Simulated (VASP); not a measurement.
# NiO (Fm-3m) in VASP: further runs

NiO is run at these levels: PBE; tasks: single point.

Program: VASP 6.6.1. These are calculated values, not measurements. Logs are shortened: lines on timing, memory, paths and dates and some standing lists are left out, and cuts for length are marked.

## 1. The cell of the first run

It takes space group Fm-3m (No. 225, cubic). Conventional cell: a = 4.159 Å, b = 4.159 Å, c = 4.159 Å, α = 90.00°, β = 90.00°, γ = 90.00°. Within 2.8 Å of Ni (site symmetry m-3m) lie 6 O at 2.08 Å. O (site symmetry m-3m) has 6 Ni at 2.08 Å within 2.8 Å.

## 2. Single point, PBE

INCAR reads:

```
PREC     = Accurate       # precision mode
ENCUT    = 520            # plane-wave cutoff, eV
EDIFF    = 1E-7           # SCF threshold, eV
ISMEAR   = 0              # smearing method
SIGMA    = 0.05           # smearing width, eV
LREAL    = F              # projectors in reciprocal space
LASPH    = T              # aspherical terms in the spheres
NELM     = 80             # most SCF steps
ALGO     = Normal         # electronic algorithm
ISIF     = 2              # what is computed and relaxed
LWAVE    = F              # write WAVECAR
LCHARG   = T              # write CHGCAR
GGA      = PE             # functional
LELF     = T              # ELF
LVHAR    = T            
NBANDS   = 15             # bands
```

KPOINTS reads:

```
Automatic mesh
0
Gamma
  14 14 14
```

POSCAR reads:

```
NiO
1.0
    1.4705186667      0.8490043481      2.4013337135
   -1.4705186667      0.8490043481      2.4013337135
    0.0000000000     -1.6980086962      2.4013337135
Ni O
1 1
Direct
    1.0000000000      0.0000000000      0.0000000000
    0.5000000000      0.5000000000      0.5000000000
```

Potentials or basis: VASP PAW PBE potentials, release 64 (Ni, O).

The run is started by

```console
> cat potpaw_PBE.64/Ni/POTCAR potpaw_PBE.64/O/POTCAR > POTCAR
> mpirun -np 1 vasp_std > vasp.out
```

OUTCAR:

```text
PREC = Accurate
   ENCUT = 520
   EDIFF = 1E-7
   ISMEAR = 0
   LREAL = F
   LASPH = T
   NELM = 80
   ISIF = 2
   GGA = PE

 ion  position               nearest neighbor table
   1  0.000  0.000  0.000-   2 2.08   2 2.08   2 2.08   2 2.08   2 2.08   2 2.08
   2  0.500  0.500  0.500-   1 2.08   1 2.08   1 2.08   1 2.08   1 2.08   1 2.08

  LATTYP: Found a face centered cubic cell.
 ALAT       =     4.1592396266

  Lattice vectors:

 A1 = (   1.4705186667,   0.8490043481,   2.4013337135)
 A2 = (  -1.4705186667,   0.8490043481,   2.4013337135)
 A3 = (   0.0000000000,  -1.6980086962,   2.4013337135)

Analysis of symmetry for initial positions (statically):
=====================================================================
 Subroutine PRICEL returns:
 Original cell was already a primitive cell.

 Routine SETGRP: Setting up the symmetry group for a
 face centered cubic supercell.

 Subroutine GETGRP returns: Found 48 space group operations
 (whereof 48 operations were pure point group operations)
 out of a pool of 48 trial point group operations.

The static configuration has the point symmetry O_h .

Analysis of symmetry for dynamics (positions and initial velocities):
=====================================================================
 Subroutine PRICEL returns:
 Original cell was already a primitive cell.

 Routine SETGRP: Setting up the symmetry group for a
 face centered cubic supercell.

 Subroutine GETGRP returns: Found 48 space group operations
 (whereof 48 operations were pure point group operations)
 out of a pool of 48 trial point group operations.

The dynamic configuration has the point symmetry O_h .

 Subroutine INISYM returns: Found 48 space group operations
 (whereof 48 operations are pure point group operations),
 and found     1 'primitive' translations

----------------------------------------------------------------------------------------

                                     Primitive cell

  volume of cell :      17.9881

  direct lattice vectors                    reciprocal lattice vectors
     1.470518667  0.849004348  2.401333714     0.340016085  0.196308378  0.138811749
    -1.470518667  0.849004348  2.401333714    -0.340016085  0.196308378  0.138811749
     0.000000000 -1.698008696  2.401333714     0.000000000 -0.392616756  0.138811749

  length of vectors
     2.941026545  2.941026545  2.941026545     0.416433211  0.416433211  0.416433211

  position of ions in fractional coordinates (direct lattice)
     0.000000000  0.000000000  0.000000000
     0.500000000  0.500000000  0.500000000

  ion indices of the primitive-cell ions
   primitive index   ion index
                 1           1
                 2           2

----------------------------------------------------------------------------------------

 KPOINTS: Automatic mesh

Automatic generation of k-mesh.
 Grid dimensions read from file:
 generate k-points for:   14   14   14

 Generating k-lattice:

  Cartesian coordinates                     Fractional coordinates (reciprocal lattice)
     0.024286863  0.014022027  0.009915125     0.071428571  0.000000000 -0.000000000
    -0.024286863  0.014022027  0.009915125     0.000000000  0.071428571 -0.000000000
     0.000000000 -0.028044054  0.009915125    -0.000000000 -0.000000000  0.071428571

  Length of vectors
     0.029745229  0.029745229  0.029745229

  Shift w.r.t. Gamma in fractional coordinates (k-lattice)
     0.000000000  0.000000000  0.000000000

 Subroutine IBZKPT returns following result:
 ===========================================

 Found    104 irreducible k-points:

 Following reciprocal coordinates:
            Coordinates               Weight
  0.000000  0.000000  0.000000      1.000000
  0.071429  0.000000  0.000000      8.000000
  0.142857  0.000000  0.000000      8.000000
  0.214286  0.000000 -0.000000      8.000000
  0.285714  0.000000  0.000000      8.000000
  0.357143  0.000000 -0.000000      8.000000
[... 16 lines left out ...]
  0.214286  0.142857  0.000000     24.000000
  0.285714  0.142857  0.000000     24.000000
 [... further k-points ...]
   k-points           NKPTS =    104   k-points in BZ     NKDIM =    104   number of bands    NBANDS=     15
   number of dos      NEDOS =    301   number of ions     NIONS =      2
   total plane-waves  NPLWV =  13824
   dimension x,y,z NGX =    24 NGY =   24 NGZ =   24
   dimension x,y,z NGXF=    48 NGYF=   48 NGZF=   48
   ions per type =               1   1
   NGX,Y,Z   is equivalent  to a cutoff of  13.57, 13.57, 13.57 a.u.
   NGXF,Y,Z  is equivalent  to a cutoff of  27.13, 27.13, 27.13 a.u.
 SYSTEM =  unknown system
   PREC   = accura    normal or accurate (medium, high low for compatibility)
   ISTART =      0    job   : 0-new  1-cont  2-samecut
   ICHARG =      2    charge: 1-file 2-atom 10-const
   ISPIN  =      1    spin polarized calculation?
   LNONCOLLINEAR =      F non collinear calculations
   LSORBIT =      F    spin-orbit coupling
   LASPH  =      T    aspherical Exc in radial PAW
   ENCUT  =  520.0 eV  38.22 Ry    6.18 a.u.   5.47  5.47  5.47*2*pi/ulx,y,z
   NELM   =     80;   NELMIN=  2; NELMDL= -5     # of ELM steps
   EDIFF  = 0.1E-06   stopping-criterion for ELM
   LREAL  =      F    real-space projection
   EDIFFG = 0.1E-05   stopping-criterion for IOM
   NSW    =      0    number of steps for IOM
   IBRION =     -1    ionic relax: 0-MD 1-quasi-New 2-CG
   NFREE  =      0    steps in history (QN), initial steepest desc. (CG)
   ISIF   =      2    stress and relaxation
   ISYM   =      2    0-nonsym 1-usesym 2-fastsym
   POTIM  = 0.5000    time-step for ionic-motion
   TEBEG  =    0.0;   TEEND  =   0.0 temperature during run
   PSTRESS=    0.0 pullay stress
   NELECT =      16.0000    total number of electrons
   NUPDOWN=      -1.0000    fix difference up-down
   EMIN   =  10.00;   EMAX   =-10.00  energy-range for DOS
   EFERMI =   0.00;   METHOD = LEGACY
   ISMEAR =     0;   SIGMA  =   0.05  broadening in eV -4-tet -1-fermi 0-gaus
   EFERMI_NEDOS =   21; number of points for ismear=-14 and -15
   IALGO  =     38    algorithm
   IMIX   =      4    mixing-type and parameters
     AMIX     =   0.40;   BMIX     =  1.00
     AMIX_MAG =   1.60;   BMIX_MAG =  1.00
  volume/ion in A,a.u.               =       8.99        60.69
  Fermi-wavevector in a.u.,A,eV,Ry     =   1.574418  2.975219 33.726019  2.478792
  Thomas-Fermi vector in A             =   2.675555
   LORBIT       =      0    0 simple, 1 ext, 2 COOP (PROOUT), +10 PAW based schemes
   GGA     = PE    functional components
   LHFCALC =     F    Hartree Fock is set to
   AEXX    =    0.0000 exact exchange contribution
   IVDW    =     0    specifies the selected vdW correction
   LEPSILON=     F    determine dielectric tensor
   LRPA    =     F    only Hartree local field effects (RPA)
 non-spin polarized calculation
 Gauss-broadening in eV      SIGMA  =   0.05
  energy-cutoff  :      520.00
  volume of cell :       17.99
 maximum number of plane-waves:       531
 NGX is ok and might be reduce to    24
   NGX = 11   NGY = 11   NGZ = 11

 number of electron      15.9999989 magnetization

 Free energy of the ion-electron system (eV)
  ---------------------------------------------------
  ext. energy  EPLUGINS =         0.00000000
  ---------------------------------------------------
  free energy    TOTEN  =       -11.38010112 eV

  energy without entropy =      -11.37694741  energy(sigma->0) =      -11.37852426

 E-fermi :   8.0178     XC(G=0): -12.7589

 val. band max:        8.0060396950   @ k =   0.2857   0.0714   0.0000
 cond. band min:       8.0178881344   @ k =  -0.3571   0.2857   0.1429
 fundamental gap:      0.0118484394
 Fermi energy:         8.0177965429

 k-point     1 :       0.0000    0.0000    0.0000
  band No.  band energies     occupation
      1     -12.5119      2.00000
      2       4.8954      2.00000
      3       4.8954      2.00000
      4       4.8954      2.00000
      5       6.1563      2.00000
      6       6.1563      2.00000
      7       6.1563      2.00000
      8       6.4890      2.00000
      9       6.4890      2.00000
     10       9.7616      0.00000
     11      25.9430      0.00000
     12      27.2533      0.00000
     13      27.2533      0.00000
     14      27.2534      0.00000
     15      30.8646      0.00000

 k-point     2 :       0.0714    0.0000    0.0000
  band No.  band energies     occupation
      1     -12.4532      2.00000
      2       4.4263      2.00000
      3       4.6239      2.00000
      4       4.6239      2.00000
      5       6.2138      2.00000
      6       6.2138      2.00000
      7       6.2880      2.00000
      8       6.7644      2.00000
      9       6.7644      2.00000
     10      10.1231      0.00000
     11      24.7083      0.00000
     12      27.0825      0.00000
     13      27.0826      0.00000
     14      27.9222      0.00000
     15      30.3686      0.00000

 k-point     3 :       0.1429    0.0000    0.0000
  band No.  band energies     occupation
      1     -12.2846      2.00000
      2       3.4545      2.00000
      3       4.1092      2.00000
      4       4.1092      2.00000
      5       6.3299      2.00000
      6       6.3300      2.00000
      7       6.4765      2.00000
      8       7.3379      2.00000
      9       7.3379      2.00000
     10      10.9766      0.00000
     11      22.9063      0.00000
     12      26.3983      0.00000
     13      26.3984      0.00000
     14      28.3822      0.00000
     15      29.9807      0.00000

 k-point     4 :       0.2143    0.0000   -0.0000
  band No.  band energies     occupation
      1     -12.0287      2.00000
      2       2.3719      2.00000
      3       3.5946      2.00000
      4       3.5946      2.00000
      5       6.4900      2.00000
      6       6.4900      2.00000
      7       6.6678      2.00000
      8       7.9535      1.93087
      9       7.9535      1.93086
     10      11.9710      0.00000
     11      21.2040      0.00000
     12      25.2790      0.00000
     13      25.2791      0.00000
     14      28.6482      0.00000
     15      30.2995      0.00000
[... 307 lines left out ...]
 k-point    22 :       0.1429    0.1429    0.0000
  band No.  band energies     occupation
      1     -12.2183      2.00000
      2       2.9255      2.00000
      3       4.3373      2.00000
      4       4.3373      2.00000
      5       5.9635      2.00000
      6       6.5632      2.00000
      7       6.7616      2.00000
      8       6.7616      2.00000
      9       7.4194      2.00000
     10      11.5213      0.00000
     11      23.3196      0.00000
     12      25.6566      0.00000
     13      25.7051      0.00000
     14      25.7051      0.00000
     15      31.4623      0.00000

 k-point    23 :       0.2143    0.1429    0.0000
  band No.  band energies     occupation
      1     -12.0385      2.00000
      2       2.3240      2.00000
      3       3.9496      2.00000
      4       4.0418      2.00000
      5       5.9728      2.00000
      6       6.6284      2.00000
      7       6.9091      2.00000
      8       7.0899      2.00000
      9       7.7463      2.00000
     10      12.3333      0.00000
     11      22.2614      0.00000
     12      23.9367      0.00000
     13      25.2093      0.00000
     14      26.1133      0.00000
     15      32.3088      0.00000

 k-point    24 :       0.2857    0.1429    0.0000
  band No.  band energies     occupation
      1     -11.7914      2.00000
      2       1.6821      2.00000
      3       3.3784      2.00000
      4       3.6308      2.00000
      5       6.1102      2.00000
      6       6.7760      2.00000
      7       7.0347      2.00000
      8       7.5376      2.00000
      9       8.2099      0.00000
     10      13.1967      0.00000
     11      20.7897      0.00000
     12      22.7348      0.00000
     13      24.5762      0.00000
     14      26.9422      0.00000
     15      32.5798      0.00000

 [... further k-points ...]
[... 5 lines left out ...]
  --------------------------------------------------------------------------------------
  -------------------------------------------------------------------------------------
  Total        0.0143706      0.0143706      0.0143705     -0.0000000      0.0000000     -0.0000000
  in kB        1.2799757      1.2799757      1.2799616     -0.0000000      0.0000000     -0.0000000
  external PRESSURE =       1.2799710 kB  Pullay stress =       0.0000000 kB

 VOLUME and BASIS-vectors are now :
 -----------------------------------------------------------------------------
  energy-cutoff  :      520.00
  volume of cell :       17.99
      direct lattice vectors                 reciprocal lattice vectors
     1.470518667  0.849004348  2.401333714     0.340016085  0.196308378  0.138811749
    -1.470518667  0.849004348  2.401333714    -0.340016085  0.196308378  0.138811749
     0.000000000 -1.698008696  2.401333714     0.000000000 -0.392616756  0.138811749

 POSITION                                       TOTAL-FORCE (eV/Angst)
 -----------------------------------------------------------------------------------
      0.00000      0.00000      0.00000         0.000000      0.000000      0.000000
      0.00000      0.00000      3.60200         0.000000     -0.000000     -0.000000
 -----------------------------------------------------------------------------------
    total drift:                               -0.000000      0.000000     -0.000000

  FREE ENERGIE OF THE ION-ELECTRON SYSTEM (eV)
  ---------------------------------------------------
  free  energy   TOTEN  =       -11.3801011214 eV

  energy  without entropy=      -11.3769474058  energy(sigma->0) =      -11.37852426
```

Wall time 26 s (1 thread of AMD EPYC 7R43 (Zen 3), shared host); peak memory 0.12 GiB.

What came out:

| Item | Value |
| --- | --- |
| Free energy | -11.3801 eV |
| Pressure | 0.1 GPa |
| Band gap on the k mesh | zero (band 8 reaches 9.36 eV, above the bottom of band 9 at 6.49 eV) |

Caveat: the run has no spin polarisation; semilocal functionals often make such compounds metallic where correlation or magnetic order opens a gap, which also shifts bond lengths. Spin polarisation is off, so any magnetic state and its effect on volume and gap are missing.

## 3. Single point, PBE (volume scaled by 1.020)

INCAR reads:

```
SYSTEM = NiO
ALGO = Normal
EDIFF = 1E-7
ENCUT = 520
GGA = PE
ISIF = 2
ISMEAR = 0
LASPH = .True.
LCHARG = .False.
LREAL = .False.
LWAVE = .False.
NBANDS = 15
NELM = 100
PREC = Accurate
SIGMA = 0.05
```

KPOINTS reads:

```
k-points
0
Gamma
  14 14 14
  0 0 0
```

POSCAR reads:

```
NiO
1.0
    1.4802574848      0.8546270573      2.4172370492
   -1.4802574848      0.8546270573      2.4172370492
    0.0000000000     -1.7092541146      2.4172370492
Ni O
1 1
Direct
    1.0000000000      0.0000000000      0.0000000000
    0.5000000000      0.5000000000      0.5000000000
```

Potentials or basis: VASP PAW PBE potentials, release 64 (Ni, O).

The run is started by

```console
> cat potpaw_PBE.64/Ni/POTCAR potpaw_PBE.64/O/POTCAR > POTCAR
> mpirun -np 1 vasp_std > vasp.out
```

It took 27 s on 1 thread of AMD EPYC 7R43 (Zen 3), shared host; peak memory 0.12 GiB.

It converged, with:

```
Free energy            : -11.3764 eV
Pressure               : -3.8 GPa
Band gap on the k mesh : zero (band 8 reaches 9.03 eV, above the bottom of band 9 at 6.24 eV)
```

Levels at points of the mesh, in eV from the Fermi level:
| k point | band 6 | band 7 | band 8 | band 9 | band 10 | band 11 |
| --- | --- | --- | --- | --- | --- | --- |
| (0.00, 0.00, 0.00) | -1.79 | -1.79 | -1.48 | -1.48 | 1.65 | 17.87 |
| (0.50, 0.00, 0.00) | -0.98 | -0.62 | 1.31 | 1.31 | 5.70 | 10.04 |
| (0.50, 0.50, 0.00) | -1.09 | -0.72 | -0.72 | -0.59 | 6.43 | 10.55 |

Caveat: the run has no spin polarisation; semilocal functionals often make such compounds metallic where correlation or magnetic order opens a gap, which also shifts bond lengths. Spin polarisation is off, so any magnetic state and its effect on volume and gap are missing.

## 4. Single point, PBE (volume scaled by 1.040)

INCAR reads:

```
SYSTEM = NiO
ALGO = Normal
EDIFF = 1E-6
ENCUT = 520
GGA = PE
ISIF = 2
ISMEAR = 0
LASPH = .True.
LCHARG = .True.
LELF = .True.
LREAL = .False.
LVHAR = .True.
LWAVE = .False.
NBANDS = 15
NELM = 60
PREC = Accurate
SIGMA = 0.05
```

KPOINTS is that of step 3.

POSCAR reads:

```
NiO
1.0
    1.4898698157      0.8601767392      2.4329338335
   -1.4898698157      0.8601767392      2.4329338335
    0.0000000000     -1.7203534783      2.4329338335
Ni O
1 1
Direct
    1.0000000000      0.0000000000      0.0000000000
    0.5000000000      0.5000000000      0.5000000000
```

The run is started by

```console
> cat potpaw_PBE.64/Ni/POTCAR potpaw_PBE.64/O/POTCAR > POTCAR
> mpirun -np 1 vasp_std > vasp.out
```

Wall time 29 s (1 thread of AMD EPYC 7R43 (Zen 3), shared host); peak memory 0.12 GiB.

Results (log left out):

```
Free energy            : -11.3643 eV
Pressure               : -7.2 GPa
Band gap on the k mesh : zero (band 8 reaches 8.71 eV, above the bottom of band 9 at 6.00 eV)
```

Levels at points of the mesh, in eV from the Fermi level:
```
           k point  band 4  band 5  band 6  band 7  band 8  band 9  band 10  band 11  band 12  band 13
(0.00, 0.00, 0.00)   -2.95   -1.73   -1.73   -1.73   -1.43   -1.43     1.55    17.82    18.96    18.96
(0.50, 0.00, 0.00)   -5.18   -0.95   -0.95   -0.60    1.28    1.28     5.67     9.87    14.10    14.10
(0.50, 0.50, 0.00)   -4.18   -2.65   -1.06   -0.70   -0.70   -0.59     6.33    10.44    12.42    16.48
```

Caveat: the run has no spin polarisation; semilocal functionals often make such compounds metallic where correlation or magnetic order opens a gap, which also shifts bond lengths.

## 5. Summary

| cell | gap on the mesh (eV) | pressure (GPa) |
| --- | --- | --- |
| a = 2.941 Å, angles 60.0°, 2 atoms | none | 0.1 |
| a = 2.961 Å, angles 60.0°, 2 atoms | none | -3.8 |
| a = 2.980 Å, angles 60.0°, 2 atoms | none | -7.2 |

Alike in all rows: task single point; level PBE; potentials or basis VASP PAW PBE potentials, release 64 (Ni, O); no spin polarisation; k mesh 14 × 14 × 14; cutoff (eV) 520; smearing gaussian 0.05 eV.

Caveats: the run has no spin polarisation; semilocal functionals often make such compounds metallic where correlation or magnetic order opens a gap, which also shifts bond lengths.

Absolute energies hang on the potentials; compare differences alone.
